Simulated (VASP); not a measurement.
# ReP2 (P-3m1) in VASP: notebook, part 2 of 2

VASP 6.6.1. Earlier steps stand in the parts before.

## (4) Single point, PBEsol (13.13 Å³/atom)

This run uses another cell than the first one, of 13.13 Å³/atom.

Contents of INCAR:

```
SYSTEM = ReP2
PREC = Accurate
ENCUT = 520
EDIFF = 1E-7
ISMEAR = 0
SIGMA = 0.05
LREAL = .False.
LASPH = .True.
NELM = 80
ALGO = Normal
ISIF = 2
LWAVE = .False.
LCHARG = .False.
GGA = PS
NBANDS = 16
```

Contents of KPOINTS:

```
Automatic mesh
0
Gamma
  12 12 6
  0 0 0
```

Contents of POSCAR:

```
ReP2
1.0
    3.0024195646      0.0000000000      0.0000000000
   -1.5012097823      2.6001716158      0.0000000000
    0.0000000000      0.0000000000      5.0436773064
Re P
1 2
Direct
    0.0000000000      0.0000000000      0.0000000000
    0.3333333333      0.6666666667      0.3328207047
    0.6666666667      0.3333333333      0.6671792953
```

Potentials or basis: VASP PAW PBE potentials, release 64 (Re, P).

Launch:

```
> cat potpaw_PBE.64/Re/POTCAR potpaw_PBE.64/P/POTCAR > POTCAR
> mpirun -np 1 vasp_std > vasp.out
```

OUTCAR:

```text
SYSTEM = ReP2
   PREC = Accurate
   ENCUT = 520
   EDIFF = 1E-7
   ISMEAR = 0
   LREAL = .False.
   LASPH = .True.
   NELM = 80
   ISIF = 2
   GGA = PS

 ion  position               nearest neighbor table
   1  0.000  0.000  0.000-   2 2.41   3 2.41   3 2.41   2 2.41   3 2.41   2 2.41
   2  0.333  0.667  0.333-   1 2.41   1 2.41   1 2.41   3 2.42   3 2.42   3 2.42
   3  0.667  0.333  0.667-   1 2.41   1 2.41   1 2.41   2 2.42   2 2.42   2 2.42

  LATTYP: Found a hexagonal cell.
 ALAT       =     3.0024195646
 C/A-ratio  =     1.6798709167

  Lattice vectors:

 A1 = (   3.0024195646,   0.0000000000,   0.0000000000)
 A2 = (  -1.5012097823,   2.6001716158,   0.0000000000)
 A3 = (   0.0000000000,   0.0000000000,   5.0436773064)

Analysis of symmetry for initial positions (statically):
=====================================================================
 Subroutine PRICEL returns:
 Original cell was already a primitive cell.

 Routine SETGRP: Setting up the symmetry group for a
 hexagonal supercell.

 Subroutine GETGRP returns: Found 12 space group operations
 (whereof 12 operations were pure point group operations)
 out of a pool of 24 trial point group operations.

The static configuration has the point symmetry D_3d.

Analysis of symmetry for dynamics (positions and initial velocities):
=====================================================================
 Subroutine PRICEL returns:
 Original cell was already a primitive cell.

 Routine SETGRP: Setting up the symmetry group for a
 hexagonal supercell.

 Subroutine GETGRP returns: Found 12 space group operations
 (whereof 12 operations were pure point group operations)
 out of a pool of 24 trial point group operations.

The dynamic configuration has the point symmetry D_3d.

 Subroutine INISYM returns: Found 12 space group operations
 (whereof 12 operations are pure point group operations),
 and found     1 'primitive' translations

[... 117 lines left out ...]
  volume/ion in A,a.u.               =      13.13        88.57
  Fermi-wavevector in a.u.,A,eV,Ry     =   1.237326  2.338208 20.830198  1.530976
  Thomas-Fermi vector in A             =   2.371898
   LORBIT       =      0    0 simple, 1 ext, 2 COOP (PROOUT), +10 PAW based schemes
   GGA     = PS    functional components
   LHFCALC =     F    Hartree Fock is set to
   AEXX    =    0.0000 exact exchange contribution
   IVDW    =     0    specifies the selected vdW correction
   LEPSILON=     F    determine dielectric tensor
   LRPA    =     F    only Hartree local field effects (RPA)
 non-spin polarized calculation
 Gauss-broadening in eV      SIGMA  =   0.05
  energy-cutoff  :      520.00
  volume of cell :       39.38
 maximum number of plane-waves:      1087
 NGX is ok and might be reduce to    24

 number of electron      17.0000002 magnetization

 Free energy of the ion-electron system (eV)
  ---------------------------------------------------
  ext. energy  EPLUGINS =         0.00000000
  ---------------------------------------------------
  free energy    TOTEN  =       -25.46526900 eV

  energy without entropy =      -25.46357871  energy(sigma->0) =      -25.46442386

 E-fermi :  10.7362     XC(G=0): -12.7528

 val. band max:       10.7271294990   @ k =  -0.0833   0.4167   0.3333
 cond. band min:      10.7729075675   @ k =   0.0833   0.0833   0.3333
 fundamental gap:      0.0457780685
 Fermi energy:        10.7361979478

 k-point     1 :       0.0000    0.0000    0.0000
  band No.  band energies     occupation
      1      -5.8693      2.00000
      2       0.1055      2.00000
      3       1.4730      2.00000
      4       7.1956      2.00000
      5       7.1956      2.00000
      6       8.2341      2.00000
[... 433 lines left out ...]
      3       2.9759      2.00000
      4       6.4081      2.00000
      5       7.4861      2.00000
      6       7.9557      2.00000
[... 8 lines left out ...]
     15      18.5991      0.00000
     16      20.0785      0.00000

 [... further k-points ...]

------------------------ aborting loop because EDIFF is reached ----------------------------------------

  FORCE on cell =-STRESS in cart. coord.  units (eV):
  Direction    XX          YY          ZZ          XY          YZ          ZX
  --------------------------------------------------------------------------------------
  -------------------------------------------------------------------------------------
  Total        2.2105796      2.2105796      2.2629883      0.0000000      0.0000000      0.0000000
  in kB       89.9489388     89.9489388     92.0814621      0.0000000      0.0000000      0.0000000
  external PRESSURE =      90.6597799 kB  Pullay stress =       0.0000000 kB

 VOLUME and BASIS-vectors are now :
 -----------------------------------------------------------------------------
  energy-cutoff  :      520.00
  volume of cell :       39.38
      direct lattice vectors                 reciprocal lattice vectors
     3.002419565  0.000000000  0.000000000     0.333064709  0.192295000  0.000000000
    -1.501209782  2.600171616  0.000000000     0.000000000  0.384589999  0.000000000
     0.000000000  0.000000000  5.043677306     0.000000000  0.000000000  0.198268037

 POSITION                                       TOTAL-FORCE (eV/Angst)
 -----------------------------------------------------------------------------------
      0.00000      0.00000      0.00000        -0.000000      0.000000      0.000000
     -0.00000      1.73345      1.67864        -0.000000      0.000000      0.093587
      1.50121      0.86672      3.36504         0.000000      0.000000     -0.093587
 -----------------------------------------------------------------------------------
    total drift:                                0.000000     -0.000000      0.000000

  FREE ENERGIE OF THE ION-ELECTRON SYSTEM (eV)
  ---------------------------------------------------
  free  energy   TOTEN  =       -25.4652690027 eV

  energy  without entropy=      -25.4635787126  energy(sigma->0) =      -25.46442386
```

It took 30 s on 1 thread of Intel Xeon 8481C, shared host; peak memory 0.2 GiB.

What came out:

- Free energy: -25.4653 eV
- Pressure: 9.1 GPa
- Largest force: 0.094 eV/Å
- Band gap on the k mesh: zero (an odd number of electrons rules out a gap without spin polarisation)

Forces on the atoms (eV/Å):
```
Re   0.000  0.000  0.000
P    0.000  0.000  0.094
P    0.000  0.000 -0.094
```

Levels at points of the mesh, in eV from the Fermi level:
```
           k point  band 4  band 5  band 6  band 7  band 8  band 9  band 10  band 11  band 12  band 13
(0.00, 0.00, 0.00)   -3.54   -3.54   -2.50   -1.05   -1.05    2.50     2.50     3.04     3.04     4.54
(0.50, 0.00, 0.00)   -5.63   -5.08   -3.25   -2.72   -2.07   -1.66     1.63     2.80     3.73     5.53
(0.00, 0.00, 0.50)   -4.04   -3.41   -3.41   -1.24   -1.24    0.95     0.95     4.02     6.09     6.09
(0.50, 0.00, 0.50)   -7.46   -4.96   -4.22   -3.80    1.16    1.50     1.66     1.71     2.97     3.16
```

Caveat: the cell stands under pressure; the PAW data sets were made with another functional, which shifts forces and pressure a little; spin-orbit coupling is left out, which moves the levels of the heavy elements; an odd number of electrons without spin polarisation forces a metal; a magnetic or distorted state may lie lower.

## (5) Single point, PBEsol

This run uses another cell than the first one, of 13.95 Å³/atom.

Contents of INCAR:

```
SYSTEM = ReP2
ALGO = Normal ; EDIFF = 1E-6
ENCUT = 520 ; GGA = PS
ISIF = 2 ; ISMEAR = 0
LASPH = .True. ; LCHARG = .False.
LREAL = .False. ; LWAVE = .False.
NBANDS = 16 ; NELM = 80
PREC = Accurate ; SIGMA = 0.05
```

Contents of KPOINTS:

```
k-points
0
Gamma
  12 12 6
  0 0 0
```

Contents of POSCAR:

```
ReP2
1.0
    3.0483626250      0.0000000000      0.0000000000
   -1.5241813125      2.6399594732      0.0000000000
    0.0000000000      0.0000000000      5.1985920433
Re P
1 2
Direct
    0.0000000000      0.0000000000      0.0000000000
    0.3333333333      0.6666666667      0.3284640864
    0.6666666667      0.3333333333      0.6715359136
```

Launch:

```
> cat potpaw_PBE.64/Re/POTCAR potpaw_PBE.64/P/POTCAR > POTCAR
> mpirun -np 1 vasp_std > vasp.out
```

Run time: 21 s. Hardware: 1 thread of Intel Xeon 8481C, shared host; peak memory 0.2 GiB.

It converged, with:

| Item | Value |
| --- | --- |
| Free energy | -25.4917 eV |
| Pressure | -4.2 GPa |
| Largest force | 0.303 eV/Å |
| Band gap on the k mesh | zero (an odd number of electrons rules out a gap without spin polarisation) |

Forces on the atoms (eV/Å):
```
Re   0.000  0.000  0.000
P    0.000  0.000 -0.303
P    0.000  0.000  0.303
```

Stress tensor (GPa, compression positive):
```
-1.99  0.00  0.00
 0.00 -1.99  0.00
 0.00  0.00 -8.67
```

Levels at points of the mesh, in eV from the Fermi level:
| k point | band 6 | band 7 | band 8 | band 9 | band 10 | band 11 |
| --- | --- | --- | --- | --- | --- | --- |
| (0.00, 0.00, 0.00) | -2.44 | -0.99 | -0.99 | 2.67 | 2.67 | 2.93 |
| (0.50, 0.00, 0.00) | -3.09 | -2.76 | -1.72 | -1.60 | 1.49 | 2.36 |
| (0.00, 0.00, 0.50) | -3.21 | -1.13 | -1.13 | 1.14 | 1.14 | 3.13 |
| (0.50, 0.00, 0.50) | -3.90 | -3.58 | 0.93 | 1.47 | 1.48 | 1.74 |

Caveat: the stress differs along the axes, from -9 to -2 GPa; the PAW data sets were made with another functional, which shifts forces and pressure a little; spin-orbit coupling is left out, which moves the levels of the heavy elements; an odd number of electrons without spin polarisation forces a metal; a magnetic or distorted state may lie lower.

## (6) The runs side by side

| potentials or basis | cell | cutoff (eV) | gap on the mesh (eV) | pressure (GPa) | largest force (eV/Å) |
| --- | --- | --- | --- | --- | --- |
| VASP PAW PBE potentials, release 64 (Re, P) | a = 3.086, b = 3.086, c = 5.171 Å, angles 90.0, 90.0, 120.0°, 3 atoms, atomic positions A | 520 | none | -4.6 | 0.06 |
| VASP PAW PBE potentials, release 64 (Re_sv_GW, P) | a = 3.048, b = 3.048, c = 5.097 Å, angles 90.0, 90.0, 120.0°, 3 atoms, atomic positions B | 560 | none | -0.4 | 0.02 |
| VASP PAW PBE potentials, release 64 (Re, P) | a = 3.002, b = 3.002, c = 5.044 Å, angles 90.0, 90.0, 120.0°, 3 atoms, atomic positions C | 520 | none | 9.1 | 0.09 |
| VASP PAW PBE potentials, release 64 (Re, P) | a = 3.048, b = 3.048, c = 5.199 Å, angles 90.0, 90.0, 120.0°, 3 atoms, atomic positions B | 520 | none | -4.2 | 0.30 |

Alike in all rows: task single point; level PBEsol; no spin polarisation; k mesh 12 × 12 × 6; smearing gaussian 0.05 eV.

Caveats: the PAW data sets were made with another functional, which shifts forces and pressure a little; spin-orbit coupling is left out, which moves the levels of the heavy elements; an odd number of electrons without spin polarisation forces a metal; a magnetic or distorted state may lie lower; the cell stands under tension (at least some runs); the cell stands under pressure (at least some runs); the stress differs along the axes, from -9 to -2 GPa (at least some runs).

Total energies depend on the potentials used, so only differences within one code and one set of settings carry meaning.

The gap in the log of VASP goes by the Fermi energy; the results here count the filled bands.